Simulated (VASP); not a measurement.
# V2N3 (Cm) in VASP: a series of runs

V2N3 is run at these levels: PBEsol; tasks: single point.

Program: VASP 6.6.1. These are calculated values, not measurements. Logs are shortened: lines on timing, memory, paths and dates and some standing lists are left out, and cuts for length are marked.

## 1. The cell of the first run

It takes space group Cm (No. 8, monoclinic). The conventional cell has a = 4.815 Å, b = 2.780 Å, c = 6.196 Å, α = 90.00°, β = 90.00°, γ = 90.00°. Within 2.8 Å of V (site symmetry m) lie 6 N at 2.01 to 2.32 Å and 6 V at 2.78 Å. Within 2.3 Å of V (site symmetry m) lie 6 N at 1.72 to 2.03 Å. Within 2.4 Å of N (site symmetry m) lie 6 V at 1.72 to 2.32 Å and 1 N at 2.26 Å. N (site symmetry m) has 1 N at 1.33 Å within 1.8 Å. Within 1.8 Å of N (site symmetry m) lie 1 N at 1.33 Å.

## 2. Single point, PBEsol (atom 3 (N) moved -0.300 Å towards its neighbour atom 1 (V) at 2.020 Å)

INCAR reads:

```
PREC = Accurate
ENCUT = 520
EDIFF = 1E-6
ISMEAR = 0
SIGMA = 0.15
LREAL = False
LASPH = True
NELM = 80
ALGO = Normal
ISIF = 2
LWAVE = False
LCHARG = True
GGA = PS
LELF = True
LVHAR = True
NBANDS = 28
```

KPOINTS reads:

```
regular mesh
0
Gamma
  18 18 8
```

POSCAR reads:

```
V2N3
1.0
    2.7797869938      0.0000000000      0.0000000000
   -1.3898934969      2.4073661537      0.0000000000
    0.0000000000      0.0000000000      6.1963538749
V N
2 3
Direct
    0.6666666667      0.3333333333      0.3021155180
    0.3333333333      0.6666666667      0.6978844820
    0.0495121556      0.0990243113      0.5293930618
    0.0000000000      0.0000000000      0.1074399115
    0.0000000000      0.0000000000      0.8925600885
```

Potentials or basis: VASP PAW PBE potentials, release 64 (V_sv, N).

Started as:

```
$ cat potpaw_PBE.64/V_sv/POTCAR potpaw_PBE.64/N/POTCAR > POTCAR
$ mpirun -np 1 vasp_std > vasp.out
```

OUTCAR:

```text
PREC = Accurate
   ENCUT = 520
   EDIFF = 1E-6
   ISMEAR = 0
   LREAL = False
   LASPH = True
   NELM = 80
   ISIF = 2
   GGA = PS

 ion  position               nearest neighbor table
   1  0.667  0.333  0.302-   4 2.01   4 2.01   4 2.01   3 2.06   3 2.06   3 2.32
   2  0.333  0.667  0.698-   3 1.72   5 2.01   5 2.01   5 2.01   3 2.03   3 2.03
   3  0.050  0.099  0.529-   2 1.72   2 2.03   2 2.03   1 2.06   1 2.06   1 2.32
   4  0.000  0.000  0.107-   5 1.33   1 2.01   1 2.01   1 2.01
   5  0.000  0.000  0.893-   4 1.33   2 2.01   2 2.01   2 2.01

  LATTYP: Found a hexagonal cell.
 ALAT       =     2.7797869938
 C/A-ratio  =     2.2290750654

  Lattice vectors:

 A1 = (   2.7797869938,   0.0000000000,   0.0000000000)
 A2 = (  -1.3898934969,   2.4073661537,   0.0000000000)
 A3 = (   0.0000000000,   0.0000000000,   6.1963538749)

Analysis of symmetry for initial positions (statically):
=====================================================================
 Subroutine PRICEL returns:
 Original cell was already a primitive cell.

 Routine SETGRP: Setting up the symmetry group for a
 hexagonal supercell.

 Subroutine GETGRP returns: Found  2 space group operations
 (whereof  2 operations were pure point group operations)
 out of a pool of 24 trial point group operations.

The static configuration has the point symmetry C_1h.

Analysis of symmetry for dynamics (positions and initial velocities):
=====================================================================
 Subroutine PRICEL returns:
 Original cell was already a primitive cell.

 Routine SETGRP: Setting up the symmetry group for a
 hexagonal supercell.

 Subroutine GETGRP returns: Found  2 space group operations
 (whereof  2 operations were pure point group operations)
 out of a pool of 24 trial point group operations.

The dynamic configuration has the point symmetry C_1h.

 Subroutine INISYM returns: Found  2 space group operations
 (whereof  2 operations are pure point group operations),
 and found     1 'primitive' translations

----------------------------------------------------------------------------------------

                                     Primitive cell

  volume of cell :      41.4658

  direct lattice vectors                    reciprocal lattice vectors
     2.779786994  0.000000000  0.000000000     0.359739794  0.207695867  0.000000000
    -1.389893497  2.407366154  0.000000000     0.000000000  0.415391734  0.000000000
     0.000000000  0.000000000  6.196353875     0.000000000  0.000000000  0.161385231

  length of vectors
     2.779786994  2.779786994  6.196353875     0.415391734  0.415391734  0.161385231

  position of ions in fractional coordinates (direct lattice)
     0.666666667  0.333333333  0.302115518
     0.333333333  0.666666667  0.697884482
     0.049512156  0.099024311  0.529393062
     0.000000000  0.000000000  0.107439912
     0.000000000  0.000000000  0.892560088

  ion indices of the primitive-cell ions
   primitive index   ion index
                 1           1
                 2           2
                 3           3
                 4           4
                 5           5

----------------------------------------------------------------------------------------

 KPOINTS: regular mesh

Automatic generation of k-mesh.
 Grid dimensions read from file:
 generate k-points for:   18   18    8

 Generating k-lattice:

  Cartesian coordinates                     Fractional coordinates (reciprocal lattice)
     0.019985544  0.011538659  0.000000000     0.055555556  0.000000000  0.000000000
     0.000000000  0.023077319  0.000000000     0.000000000  0.055555556  0.000000000
     0.000000000  0.000000000  0.020173154     0.000000000  0.000000000  0.125000000

  Length of vectors
     0.023077319  0.023077319  0.020173154

  Shift w.r.t. Gamma in fractional coordinates (k-lattice)
     0.000000000  0.000000000  0.000000000

 Subroutine IBZKPT returns following result:
 ===========================================

 Found    695 irreducible k-points:

 Following reciprocal coordinates:
            Coordinates               Weight
  0.000000  0.000000  0.000000      1.000000
  0.055556  0.000000  0.000000      4.000000
  0.000000  0.055556  0.000000      2.000000
  0.111111  0.000000  0.000000      4.000000
  0.000000  0.111111  0.000000      2.000000
  0.166667  0.000000  0.000000      4.000000
[... 16 lines left out ...]
 -0.055556  0.166667  0.000000      4.000000
 -0.166667  0.111111  0.000000      4.000000
 [... further k-points ...]
   k-points           NKPTS =    695   k-points in BZ     NKDIM =    695   number of bands    NBANDS=     28
   number of dos      NEDOS =    301   number of ions     NIONS =      5
   total plane-waves  NPLWV =  27648
   dimension x,y,z NGX =    24 NGY =   24 NGZ =   48
   dimension x,y,z NGXF=    48 NGYF=   48 NGZF=   96
   ions per type =               2   3
   NGX,Y,Z   is equivalent  to a cutoff of  14.35, 14.35, 12.88 a.u.
   NGXF,Y,Z  is equivalent  to a cutoff of  28.71, 28.71, 25.76 a.u.
 SYSTEM =  unknown system
   PREC   = accura    normal or accurate (medium, high low for compatibility)
   ISTART =      0    job   : 0-new  1-cont  2-samecut
   ICHARG =      2    charge: 1-file 2-atom 10-const
   ISPIN  =      1    spin polarized calculation?
   LNONCOLLINEAR =      F non collinear calculations
   LSORBIT =      F    spin-orbit coupling
   LASPH  =      T    aspherical Exc in radial PAW
   ENCUT  =  520.0 eV  38.22 Ry    6.18 a.u.   5.17  5.17 11.52*2*pi/ulx,y,z
   NELM   =     80;   NELMIN=  2; NELMDL= -5     # of ELM steps
   EDIFF  = 0.1E-05   stopping-criterion for ELM
   LREAL  =      F    real-space projection
   EDIFFG = 0.1E-04   stopping-criterion for IOM
   NSW    =      0    number of steps for IOM
   IBRION =     -1    ionic relax: 0-MD 1-quasi-New 2-CG
   NFREE  =      0    steps in history (QN), initial steepest desc. (CG)
   ISIF   =      2    stress and relaxation
   ISYM   =      2    0-nonsym 1-usesym 2-fastsym
   POTIM  = 0.5000    time-step for ionic-motion
   TEBEG  =    0.0;   TEEND  =   0.0 temperature during run
   PSTRESS=    0.0 pullay stress
   NELECT =      41.0000    total number of electrons
   NUPDOWN=      -1.0000    fix difference up-down
   EMIN   =  10.00;   EMAX   =-10.00  energy-range for DOS
   EFERMI =   0.00;   METHOD = LEGACY
   ISMEAR =     0;   SIGMA  =   0.15  broadening in eV -4-tet -1-fermi 0-gaus
   EFERMI_NEDOS =   21; number of points for ismear=-14 and -15
   IALGO  =     38    algorithm
   IMIX   =      4    mixing-type and parameters
     AMIX     =   0.40;   BMIX     =  1.00
     AMIX_MAG =   1.60;   BMIX_MAG =  1.00
  volume/ion in A,a.u.               =       8.29        55.96
  Fermi-wavevector in a.u.,A,eV,Ry     =   1.630946  3.082040 36.191276  2.659984
  Thomas-Fermi vector in A             =   2.723163
   LORBIT       =      0    0 simple, 1 ext, 2 COOP (PROOUT), +10 PAW based schemes
   GGA     = PS    functional components
   LHFCALC =     F    Hartree Fock is set to
   AEXX    =    0.0000 exact exchange contribution
   IVDW    =     0    specifies the selected vdW correction
   LEPSILON=     F    determine dielectric tensor
   LRPA    =     F    only Hartree local field effects (RPA)
 non-spin polarized calculation
 Gauss-broadening in eV      SIGMA  =   0.15
  energy-cutoff  :      520.00
  volume of cell :       41.47
 maximum number of plane-waves:      1134
 NGX is ok and might be reduce to    24
   NGX = 11   NGY = 11   NGZ = 23

 number of electron      41.0000002 magnetization

 Free energy of the ion-electron system (eV)
  ---------------------------------------------------
  ext. energy  EPLUGINS =         0.00000000
  ---------------------------------------------------
  free energy    TOTEN  =       -49.03180742 eV

  energy without entropy =      -49.00590565  energy(sigma->0) =      -49.01885653

 E-fermi :  10.3293     XC(G=0): -13.5819

 val. band max:       10.3255967367   @ k =  -0.0556   0.4444   0.2500
 cond. band min:      10.3294974048   @ k =   0.4444  -0.2778   0.3750
 fundamental gap:      0.0039006680
 Fermi energy:        10.3293286443

 k-point     1 :       0.0000    0.0000    0.0000
  band No.  band energies     occupation
      1     -54.0704      2.00000
      2     -54.0146      2.00000
      3     -28.2119      2.00000
      4     -27.9289      2.00000
      5     -27.8656      2.00000
      6     -27.7815      2.00000
[... 20 lines left out ...]
     27      14.1414      0.00000
     28      14.8594      0.00000

 k-point     2 :       0.0556    0.0000    0.0000
  band No.  band energies     occupation
      1     -54.0675      2.00000
      2     -54.0121      2.00000
      3     -28.2073      2.00000
      4     -27.9356      2.00000
      5     -27.8680      2.00000
      6     -27.7945      2.00000
[... 20 lines left out ...]
     27      14.2254      0.00000
     28      14.8799      0.00000

 k-point     3 :       0.0000    0.0556    0.0000
  band No.  band energies     occupation
      1     -54.0674      2.00000
      2     -54.0121      2.00000
      3     -28.2085      2.00000
      4     -27.9437      2.00000
      5     -27.8704      2.00000
      6     -27.7861      2.00000
[... 20 lines left out ...]
     27      14.1511      0.00000
     28      14.8466      0.00000

 k-point     4 :       0.1111    0.0000    0.0000
  band No.  band energies     occupation
      1     -54.0590      2.00000
      2     -54.0052      2.00000
      3     -28.1951      2.00000
      4     -27.9590      2.00000
      5     -27.8797      2.00000
      6     -27.8288      2.00000
[... 578 lines left out ...]
     27      14.3727      0.00000
     28      14.9544      0.00000

 k-point    23 :      -0.0556    0.1667    0.0000
  band No.  band energies     occupation
      1     -54.0506      2.00000
      2     -53.9987      2.00000
      3     -28.1978      2.00000
      4     -28.0225      2.00000
      5     -27.9065      2.00000
      6     -27.8262      2.00000
[... 20 lines left out ...]
     27      14.2654      0.00000
     28      14.8267      0.00000

 k-point    24 :      -0.1667    0.1111    0.0000
  band No.  band energies     occupation
      1     -54.0512      2.00000
      2     -53.9987      2.00000
      3     -28.1820      2.00000
      4     -27.9634      2.00000
      5     -27.9031      2.00000
      6     -27.8717      2.00000
[... 20 lines left out ...]
     27      14.6084      0.00000
     28      14.7675      0.00000

 [... further k-points ...]

------------------------ aborting loop because EDIFF is reached ----------------------------------------

  FORCE on cell =-STRESS in cart. coord.  units (eV):
  Direction    XX          YY          ZZ          XY          YZ          ZX
  --------------------------------------------------------------------------------------
  -------------------------------------------------------------------------------------
  Total        0.3222306      4.4709405      3.1676864      0.0000000      2.3760382      0.0000000
  in kB       12.4505195    172.7506093    122.3947777      0.0000000     91.8066470      0.0000000
  external PRESSURE =     102.5319688 kB  Pullay stress =       0.0000000 kB

 VOLUME and BASIS-vectors are now :
 -----------------------------------------------------------------------------
  energy-cutoff  :      520.00
  volume of cell :       41.47
      direct lattice vectors                 reciprocal lattice vectors
     2.779786994  0.000000000  0.000000000     0.359739794  0.207695867  0.000000000
    -1.389893497  2.407366154  0.000000000     0.000000000  0.415391734  0.000000000
     0.000000000  0.000000000  6.196353875     0.000000000  0.000000000  0.161385231

 POSITION                                       TOTAL-FORCE (eV/Angst)
 -----------------------------------------------------------------------------------
      1.38989      0.80246      1.87201        -0.000000      1.079928      0.608050
     -0.00000      1.60491      4.32434        -0.000000      3.691188      3.062312
     -0.00000      0.23839      3.28031         0.000000     -4.687408     -4.567038
      0.00000      0.00000      0.66574        -0.000000     -0.125725      0.288081
      0.00000      0.00000      5.53062        -0.000000      0.042017      0.608595
 -----------------------------------------------------------------------------------
    total drift:                                0.000000      0.000322     -0.000151

  FREE ENERGIE OF THE ION-ELECTRON SYSTEM (eV)
  ---------------------------------------------------
  free  energy   TOTEN  =       -49.0318074197 eV

  energy  without entropy=      -49.0059056458  energy(sigma->0) =      -49.01885653
```

It took 5.2 min on 1 thread of Intel Xeon 6975P-C (Granite Rapids), shared host; peak memory 0.69 GiB.

What came out:

```yaml
Free_energy: -49.0318 eV
Pressure: 10.3 GPa
Largest_force: 6.544 eV/Å
Band_gap_on_the_k_mesh: zero (an odd number of electrons rules out a gap without spin polarisation)
```

Forces on the atoms (eV/Å):
```
V    0.000  1.080  0.608
V    0.000  3.691  3.062
N    0.000 -4.687 -4.567
N    0.000 -0.126  0.288
N    0.000  0.042  0.609
```

Stress tensor (GPa, compression positive):
```
 1.25  0.00  0.00
 0.00 17.28  9.18
 0.00  9.18 12.24
```

Levels at points of the mesh, in eV from the Fermi level:
| k point | band 19 | band 20 | band 21 | band 22 | band 23 | band 24 |
| --- | --- | --- | --- | --- | --- | --- |
| (0.00, 0.00, 0.00) | -1.73 | -0.73 | 0.17 | 0.47 | 1.76 | 2.13 |
| (0.50, 0.00, 0.00) | -1.35 | -1.09 | 0.41 | 1.85 | 2.11 | 2.46 |
| (0.00, 0.50, 0.00) | -1.34 | -1.28 | 0.08 | 1.88 | 2.11 | 2.35 |
| (0.00, 0.00, 0.50) | -1.25 | -1.07 | 0.16 | 0.30 | 1.18 | 1.28 |
| (0.50, 0.00, 0.50) | -1.37 | -0.55 | 0.43 | 1.91 | 2.32 | 2.48 |
| (0.00, 0.50, 0.50) | -1.87 | -0.58 | 0.21 | 1.86 | 2.21 | 2.31 |

Caveat: the cell differs from its parent crystal (atom 3 (N) moved -0.300 Å towards its neighbour atom 1 (V) at 2.020 Å); the stress differs along the axes, from 1 to 17 GPa; the PAW data sets were made with another functional, which shifts forces and pressure a little; the run has no spin polarisation.

[end of part 1 of 2]
